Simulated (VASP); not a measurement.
# P (Im-3m) in VASP: a series of runs

The runs below take P through single point, with r2SCAN.

Everything below comes from runs of VASP 6.6.1. Logs are shortened: lines on timing, memory, paths and dates and some standing lists are left out, and cuts for length are marked.

## (1) The cell of the first run

The structure is cubic, space group Im-3m (No. 229). The conventional cell has a = 2.331 Å, b = 2.331 Å, c = 2.331 Å, α = 90.00°, β = 90.00°, γ = 90.00°. P (site symmetry m-3m) has 14 P at 2.02 to 2.33 Å within 2.7 Å.

This isn't the form of P at room conditions, which is orthorhombic.

## (2) Single point, r2SCAN

Contents of POSCAR:

```
P
1.0
   -1.1655468638      1.1655468638      1.1655468638
    1.1655468638     -1.1655468638      1.1655468638
    1.1655468638      1.1655468638     -1.1655468638
P
1
Direct
    0.0000000000      0.0000000000      0.0000000000
```

Contents of INCAR.step1:

```
SYSTEM = P
ALGO = Normal
EDIFF = 1E-5
ENCUT = 550
GGA = PE
GGA_COMPAT = .FALSE.
ISMEAR = 0
LASPH = .TRUE.
LCHARG = .FALSE.
LREAL = .FALSE.
LWAVE = .TRUE.
NBANDS = 8
NELM = 120
PREC = Accurate
SIGMA = 0.1
```

Contents of INCAR.step2:

```
SYSTEM = P
ALGO = Normal
EDIFF = 1E-6
ENCUT = 550
GGA_COMPAT = .FALSE.
ISIF = 2
ISMEAR = 0
ISTART = 1
LASPH = .TRUE.
LCHARG = .FALSE.
LMIXTAU = .TRUE.
LREAL = .FALSE.
LWAVE = .FALSE.
METAGGA = R2SCAN
NBANDS = 8
NELM = 120
PREC = Accurate
SIGMA = 0.1
```

Contents of KPOINTS:

```
k-points
0
G
  24 24 24
  0 0 0
```

Potentials or basis: VASP PAW PBE potentials, release 64 (P).

Started as:

```
$ cat potpaw_PBE.64/P/POTCAR > POTCAR
$ cp INCAR.step1 INCAR
$ mpirun -np 1 vasp_std > vasp.out
$ cp INCAR.step2 INCAR
$ mpirun -np 1 vasp_std > vasp.out
```

OUTCAR:

```text
SYSTEM = P
   EDIFF = 1E-6
   ENCUT = 550
   ISIF = 2
   ISMEAR = 0
   ISTART = 1
   LASPH = .TRUE.
   LREAL = .FALSE.
   METAGGA = R2SCAN
   NELM = 120
   PREC = Accurate

 ion  position               nearest neighbor table
   1  0.000  0.000  0.000-

  LATTYP: Found a body centered cubic cell.
 ALAT       =     2.3310937276

  Lattice vectors:

 A1 = (  -1.1655468638,   1.1655468638,   1.1655468638)
 A2 = (   1.1655468638,  -1.1655468638,   1.1655468638)
 A3 = (   1.1655468638,   1.1655468638,  -1.1655468638)

Analysis of symmetry for initial positions (statically):
=====================================================================
 Subroutine PRICEL returns:
 Original cell was already a primitive cell.

 Routine SETGRP: Setting up the symmetry group for a
 body centered cubic supercell.

 Subroutine GETGRP returns: Found 48 space group operations
 (whereof 48 operations were pure point group operations)
 out of a pool of 48 trial point group operations.

The static configuration has the point symmetry O_h .

Analysis of symmetry for dynamics (positions and initial velocities):
=====================================================================
 Subroutine PRICEL returns:
 Original cell was already a primitive cell.

 Routine SETGRP: Setting up the symmetry group for a
 body centered cubic supercell.

 Subroutine GETGRP returns: Found 48 space group operations
 (whereof 48 operations were pure point group operations)
 out of a pool of 48 trial point group operations.

The dynamic configuration has the point symmetry O_h .

 Subroutine INISYM returns: Found 48 space group operations
 (whereof 48 operations are pure point group operations),
 and found     1 'primitive' translations

----------------------------------------------------------------------------------------

                                     Primitive cell

  volume of cell :       6.3336

  direct lattice vectors                    reciprocal lattice vectors
    -1.165546864  1.165546864  1.165546864     0.000000000  0.428983180  0.428983180
     1.165546864 -1.165546864  1.165546864     0.428983180  0.000000000  0.428983180
     1.165546864  1.165546864 -1.165546864     0.428983180  0.428983180  0.000000000

  length of vectors
     2.018786387  2.018786387  2.018786387     0.606673831  0.606673831  0.606673831

  position of ions in fractional coordinates (direct lattice)
     0.000000000  0.000000000  0.000000000

  ion indices of the primitive-cell ions
   primitive index   ion index
                 1           1

----------------------------------------------------------------------------------------

 KPOINTS: k-points

Automatic generation of k-mesh.
 Grid dimensions read from file:
 generate k-points for:   24   24   24

 Generating k-lattice:

  Cartesian coordinates                     Fractional coordinates (reciprocal lattice)
     0.000000000  0.017874299  0.017874299     0.041666667  0.000000000  0.000000000
     0.017874299  0.000000000  0.017874299     0.000000000  0.041666667  0.000000000
     0.017874299  0.017874299  0.000000000     0.000000000  0.000000000  0.041666667

  Length of vectors
     0.025278076  0.025278076  0.025278076

  Shift w.r.t. Gamma in fractional coordinates (k-lattice)
     0.000000000  0.000000000  0.000000000

 Subroutine IBZKPT returns following result:
 ===========================================

 Found    413 irreducible k-points:

 Following reciprocal coordinates:
            Coordinates               Weight
  0.000000  0.000000  0.000000      1.000000
  0.041667  0.000000  0.000000     12.000000
  0.083333  0.000000  0.000000     12.000000
  0.125000  0.000000  0.000000     12.000000
  0.166667  0.000000  0.000000     12.000000
  0.208333  0.000000  0.000000     12.000000
[... 16 lines left out ...]
  0.416667  0.041667  0.000000     48.000000
  0.458333  0.041667  0.000000     48.000000
 [... further k-points ...]
   k-points           NKPTS =    413   k-points in BZ     NKDIM =    413   number of bands    NBANDS=      8
   number of dos      NEDOS =    301   number of ions     NIONS =      1
   total plane-waves  NPLWV =   4096
   dimension x,y,z NGX =    16 NGY =   16 NGZ =   16
   dimension x,y,z NGXF=    32 NGYF=   32 NGZF=   32
   ions per type =               1
   NGX,Y,Z   is equivalent  to a cutoff of  13.18, 13.18, 13.18 a.u.
   NGXF,Y,Z  is equivalent  to a cutoff of  26.35, 26.35, 26.35 a.u.
 SYSTEM =  P
   PREC   = accura    normal or accurate (medium, high low for compatibility)
   ISTART =      1    job   : 0-new  1-cont  2-samecut
   ICHARG =      0    charge: 1-file 2-atom 10-const
   ISPIN  =      1    spin polarized calculation?
   LNONCOLLINEAR =      F non collinear calculations
   LSORBIT =      F    spin-orbit coupling
   LASPH  =      T    aspherical Exc in radial PAW
   ENCUT  =  550.0 eV  40.42 Ry    6.36 a.u.   3.86  3.86  3.86*2*pi/ulx,y,z
   NELM   =    120;   NELMIN=  2; NELMDL=  0     # of ELM steps
   EDIFF  = 0.1E-05   stopping-criterion for ELM
   LREAL  =      F    real-space projection
   EDIFFG = 0.1E-04   stopping-criterion for IOM
   NSW    =      0    number of steps for IOM
   IBRION =     -1    ionic relax: 0-MD 1-quasi-New 2-CG
   NFREE  =      0    steps in history (QN), initial steepest desc. (CG)
   ISIF   =      2    stress and relaxation
   ISYM   =      2    0-nonsym 1-usesym 2-fastsym
   POTIM  = 0.5000    time-step for ionic-motion
   TEBEG  =    0.0;   TEEND  =   0.0 temperature during run
   PSTRESS=    0.0 pullay stress
   NELECT =       5.0000    total number of electrons
   NUPDOWN=      -1.0000    fix difference up-down
   EMIN   =  10.00;   EMAX   =-10.00  energy-range for DOS
   EFERMI =   0.00;   METHOD = LEGACY
   ISMEAR =     0;   SIGMA  =   0.10  broadening in eV -4-tet -1-fermi 0-gaus
   EFERMI_NEDOS =   21; number of points for ismear=-14 and -15
   IALGO  =     38    algorithm
   IMIX   =      4    mixing-type and parameters
     AMIX     =   0.40;   BMIX     =  1.00
     AMIX_MAG =   1.60;   BMIX_MAG =  1.00
  volume/ion in A,a.u.               =       6.33        42.74
  Fermi-wavevector in a.u.,A,eV,Ry     =   1.513033  2.859218 31.147398  2.289269
  Thomas-Fermi vector in A             =   2.622878
   LORBIT       =      0    0 simple, 1 ext, 2 COOP (PROOUT), +10 PAW based schemes
   METAGGA = R2SCAN    functional components
   LHFCALC =     F    Hartree Fock is set to
   AEXX    =    0.0000 exact exchange contribution
   IVDW    =     0    specifies the selected vdW correction
   LEPSILON=     F    determine dielectric tensor
   LRPA    =     F    only Hartree local field effects (RPA)
 non-spin polarized calculation
 Gauss-broadening in eV      SIGMA  =   0.10
  energy-cutoff  :      550.00
  volume of cell :        6.33
 maximum number of plane-waves:       197
   NGX =  7   NGY =  7   NGZ =  7

 number of electron       5.0000000 magnetization

 Free energy of the ion-electron system (eV)
  ---------------------------------------------------
  ext. energy  EPLUGINS =         0.00000000
  ---------------------------------------------------
  free energy    TOTEN  =        -3.33840107 eV

  energy without entropy =       -3.33732048  energy(sigma->0) =       -3.33786078

 E-fermi :  25.9888     XC(G=0): -16.5947

 val. band max:       25.9845980654   @ k =   0.2083   0.0833  -0.0000
 cond. band min:      26.0438966382   @ k =  -0.3750   0.4583   0.0833
 fundamental gap:      0.0592985728
 Fermi energy:        25.9887949821

 k-point     1 :       0.0000    0.0000    0.0000
  band No.  band energies     occupation
      1      -3.3095      2.00000
      2      41.5741      0.00000
      3      41.5742      0.00000
      4      41.5742      0.00000
      5      47.4634      0.00000
      6      47.4634      0.00000
      7      47.4634      0.00000
      8      48.4916      0.00000

 k-point     2 :       0.0417    0.0000    0.0000
  band No.  band energies     occupation
      1      -3.2144      2.00000
      2      40.6504      0.00000
      3      41.1559      0.00000
      4      41.1915      0.00000
      5      46.6196      0.00000
      6      47.2179      0.00000
      7      47.9731      0.00000
      8      48.0464      0.00000

 k-point     3 :       0.0833    0.0000    0.0000
  band No.  band energies     occupation
      1      -2.9294      2.00000
      2      38.2888      0.00000
      3      40.2138      0.00000
      4      40.2262      0.00000
      5      45.2452      0.00000
      6      46.1797      0.00000
      7      48.3021      0.00000
      8      49.4007      0.00000

 k-point     4 :       0.1250    0.0000    0.0000
  band No.  band energies     occupation
      1      -2.4553      2.00000
      2      35.2728      0.00000
      3      38.9914      0.00000
      4      39.1325      0.00000
      5      43.8405      0.00000
      6      45.2926      0.00000
      7      48.9572      0.00000
      8      49.8524      0.00000

 k-point     5 :       0.1667    0.0000    0.0000
  band No.  band energies     occupation
      1      -1.7939      2.00000
      2      32.0784      0.00000
      3      37.7008      0.00000
      4      38.0793      0.00000
      5      42.5221      0.00000
      6      44.5113      0.00000
      7      49.7962      0.00000
      8      50.3746      0.00000
[... 177 lines left out ...]
 k-point    22 :       0.3750    0.0417    0.0000
  band No.  band energies     occupation
      1       5.1134      2.00000
      2      16.1056      2.00000
      3      31.5408      0.00000
      4      34.3171      0.00000
      5      38.4412      0.00000
      6      42.0183      0.00000
      7      54.2684      0.00000
      8      57.9617      0.00000

 k-point    23 :       0.4167    0.0417    0.0000
  band No.  band energies     occupation
      1       6.8648      2.00000
      2      13.7084      2.00000
      3      31.1888      0.00000
      4      34.0373      0.00000
      5      38.1164      0.00000
      6      41.7569      0.00000
      7      55.3763      0.00000
      8      59.2004      0.00000

 k-point    24 :       0.4583    0.0417    0.0000
  band No.  band energies     occupation
      1       8.5663      2.00000
      2      11.6837      2.00000
      3      31.0121      0.00000
      4      33.8975      0.00000
      5      37.9538      0.00000
      6      41.6236      0.00000
      7      56.1404      0.00000
      8      59.8583      0.00000

 [... further k-points ...]
[... 5 lines left out ...]
  --------------------------------------------------------------------------------------
  -------------------------------------------------------------------------------------
  Total       15.4708650     15.4708650     15.4708650     -0.0000000      0.0000000     -0.0000000
  in kB     3913.5957711   3913.5957711   3913.5957711     -0.0000000      0.0000000     -0.0000000
  external PRESSURE =    3913.5957711 kB  Pullay stress =       0.0000000 kB

 VOLUME and BASIS-vectors are now :
 -----------------------------------------------------------------------------
  energy-cutoff  :      550.00
  volume of cell :        6.33
      direct lattice vectors                 reciprocal lattice vectors
    -1.165546864  1.165546864  1.165546864     0.000000000  0.428983180  0.428983180
     1.165546864 -1.165546864  1.165546864     0.428983180  0.000000000  0.428983180
     1.165546864  1.165546864 -1.165546864     0.428983180  0.428983180  0.000000000

 POSITION                                       TOTAL-FORCE (eV/Angst)
 -----------------------------------------------------------------------------------
      0.00000      0.00000      0.00000         0.000000     -0.000000      0.000000
 -----------------------------------------------------------------------------------
    total drift:                                0.000000      0.000000      0.000000

  FREE ENERGIE OF THE ION-ELECTRON SYSTEM (eV)
  ---------------------------------------------------
  free  energy   TOTEN  =        -3.3384010717 eV

  energy  without entropy=       -3.3373204798  energy(sigma->0) =       -3.33786078
```

Run time: 28 s. Hardware: 1 thread of Intel Xeon (Emerald Rapids), shared host; peak memory 0.13 GiB.

What came out:

| Property | Result |
| --- | --- |
| Free energy | -3.3384 eV |
| Pressure | 391.4 GPa |
| Band gap on the k mesh | zero (an odd number of electrons rules out a gap without spin polarisation) |

Caveat: the cell stands under pressure; the PAW data sets were made with another functional, which shifts forces and pressure a little; an odd number of electrons without spin polarisation forces a metal; a magnetic or distorted state may lie lower.

## (3) Single point, r2SCAN

This run uses another cell than the first one, of 8.73 Å³/atom.

Contents of POSCAR:

```
P
1.0
   -1.2971840889      1.2971840889      1.2971840889
    1.2971840889     -1.2971840889      1.2971840889
    1.2971840889      1.2971840889     -1.2971840889
P
1
Direct
    0.0000000000      0.0000000000      0.0000000000
```

Contents of INCAR.step1:

```
SYSTEM = P
PREC = Accurate ; ENCUT = 550
ISMEAR = 0 ; SIGMA = 0.1
LREAL = .FALSE. ; LASPH = .TRUE.
NELM = 120 ; NBANDS = 8
GGA = PE ; ALGO = Normal
EDIFF = 1E-5 ; LWAVE = .TRUE.
LCHARG = .FALSE. ; GGA_COMPAT = .FALSE.
```

Contents of INCAR.step2:

```
SYSTEM = P
PREC = Accurate ; ENCUT = 550
EDIFF = 1E-6 ; ISMEAR = 0
SIGMA = 0.1 ; LREAL = .FALSE.
LASPH = .TRUE. ; NELM = 120
ALGO = Normal ; ISIF = 2
LWAVE = .FALSE. ; LCHARG = .FALSE.
METAGGA = R2SCAN ; LMIXTAU = .TRUE.
NBANDS = 8 ; ISTART = 1
GGA_COMPAT = .FALSE.
```

Contents of KPOINTS:

```
Automatic mesh
0
G
  24 24 24
  0 0 0
```

Potentials or basis: VASP PAW PBE potentials, release 64 (P).

Started as:

```
$ cat potpaw_PBE.64/P/POTCAR > POTCAR
$ cp INCAR.step1 INCAR
$ mpirun -np 1 vasp_std > vasp.out
$ cp INCAR.step2 INCAR
$ mpirun -np 1 vasp_std > vasp.out
```

It took 87 s on 1 thread of Intel Xeon 8481C, shared host; peak memory 0.14 GiB.

It converged, with:

```
Free energy            : -6.7081 eV
Pressure               : 117.5 GPa
Band gap on the k mesh : zero (an odd number of electrons rules out a gap without spin polarisation)
```

Levels at points of the mesh, in eV from the Fermi level:
| k point | band 1 | band 2 | band 3 | band 4 | band 5 | band 6 |
| --- | --- | --- | --- | --- | --- | --- |
| (0.00, 0.00, 0.00) | -24.08 | 14.03 | 14.03 | 14.03 | 14.32 | 14.32 |
| (0.50, 0.00, 0.00) | -13.38 | -12.80 | 4.96 | 6.72 | 8.82 | 11.54 |
| (0.50, 0.50, 0.50) | -4.26 | -4.26 | -4.26 | -0.89 | -0.89 | 1.22 |

Caveat: the cell stands under pressure; the PAW data sets were made with another functional, which shifts forces and pressure a little; an odd number of electrons without spin polarisation forces a metal; a magnetic or distorted state may lie lower.

## (4) Single point, r2SCAN

This run uses another cell than the first one, of 10.64 Å³/atom.

Contents of POSCAR:

```
P
1.0
   -1.3856506888      1.3856506888      1.3856506888
    1.3856506888     -1.3856506888      1.3856506888
    1.3856506888      1.3856506888     -1.3856506888
P
1
Direct
    0.0000000000      0.0000000000      0.0000000000
```

Contents of INCAR.step1:

```
SYSTEM = P
ALGO = Normal
EDIFF = 1E-5
ENCUT = 550
GGA = PE
GGA_COMPAT = .False.
ISMEAR = 0
LASPH = .True.
LCHARG = .False.
LREAL = .False.
LWAVE = .True.
NBANDS = 8
NELM = 120
PREC = Accurate
SIGMA = 0.1
```

Contents of INCAR.step2:

```
SYSTEM = P
ALGO = Normal
EDIFF = 1E-6
ENCUT = 550
GGA_COMPAT = .False.
ISIF = 2
ISMEAR = 0
ISTART = 1
LASPH = .True.
LCHARG = .False.
LMIXTAU = .True.
LREAL = .False.
LWAVE = .False.
METAGGA = R2SCAN
NBANDS = 8
NELM = 120
PREC = Accurate
SIGMA = 0.1
```

Contents of KPOINTS:

```
k-points
0
Gamma
  24 24 24
  0 0 0
```

Started as:

```
$ cat potpaw_PBE.64/P/POTCAR > POTCAR
$ cp INCAR.step1 INCAR
$ mpirun -np 1 vasp_std > vasp.out
$ cp INCAR.step2 INCAR
$ mpirun -np 1 vasp_std > vasp.out
```

It took 1.7 min on 1 thread of Intel Xeon (Emerald Rapids), shared host; peak memory 0.14 GiB.

Results (log left out):

- Free energy: -7.6287 eV
- Pressure: 47.1 GPa
- Band gap on the k mesh: zero (an odd number of electrons rules out a gap without spin polarisation)

Levels at points of the mesh, in eV from the Fermi level:
```tsv
k point	band 1	band 2	band 3	band 4	band 5	band 6
(0.00, 0.00, 0.00)	-21.15	11.05	11.05	11.05	13.32	13.32
(0.50, 0.00, 0.00)	-11.76	-11.21	3.70	7.12	7.43	10.17
(0.50, 0.50, 0.50)	-3.77	-3.77	-3.77	-1.51	0.73	0.73
```

Caveat: the cell stands under pressure; the PAW data sets were made with another functional, which shifts forces and pressure a little; an odd number of electrons without spin polarisation forces a metal; a magnetic or distorted state may lie lower.

## (5) Overview

```csv
cell,gap on the mesh (eV),pressure (GPa)
"a = 2.019 Å, angles 109.5°, 1 atom",none,391.4
"a = 2.247 Å, angles 109.5°, 1 atom",none,117.5
"a = 2.400 Å, angles 109.5°, 1 atom",none,47.1
```

Alike in all rows: task single point; level r2SCAN; potentials or basis VASP PAW PBE potentials, release 64 (P); no spin polarisation; k mesh 24 × 24 × 24; cutoff (eV) 550; smearing gaussian 0.1 eV.

Caveats: the cell stands under pressure; the PAW data sets were made with another functional, which shifts forces and pressure a little; an odd number of electrons without spin polarisation forces a metal; a magnetic or distorted state may lie lower.

Total energies depend on the potentials used, so only differences within one code and one set of settings carry meaning.

The gap in the log of VASP goes by the Fermi energy; the results here count the filled bands.